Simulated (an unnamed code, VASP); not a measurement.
**Au in VASP and in the unnamed code**

```xyz
2
Lattice="2.9503 0.0000 0.0000 -1.4752 2.5550 0.0000 0.0000 0.0000 4.8001" Properties=species:S:1:pos:R:3 pbc="T T T"
Au    0.0000    1.7034    3.6001
Au    1.4752    0.8517    1.2000
```

Alike in both runs: functional PBE; k mesh 8 × 8 × 4; occupations gaussian, width 0.05 eV; no spin polarisation.

The unnamed code relaxed the structure, and its values are those at the end. VASP's run is a single point on that final structure, the one shown.

```csv
,VASP,unnamed code
version,VASP 6.6.1,unnamed code
potentials or method,"VASP PAW PBE potentials, release 64 (Au)","scalar-relativistic, plane waves, PAW"
plane-wave cutoff (eV),500,600
valence electrons in the cell,22,38
```

The unnamed code gave:

* gap on the k mesh at the Fermi level (eV): none
* pressure (GPa): -0.1

Problem. Which values does VASP return?

Solution. gap on the k mesh at the Fermi level (eV): none; pressure (GPa): -0.3.

A gap of «none» marks a metal or a gap that the smearing closes. With one functional, cell and mesh, what is left measures potentials, basis and numerics. VASP's potentials hold 22 valence electrons a cell and the unnamed code's 38, so a difference there can come from the potentials and not from the codes.

Spin-orbit coupling is off throughout.
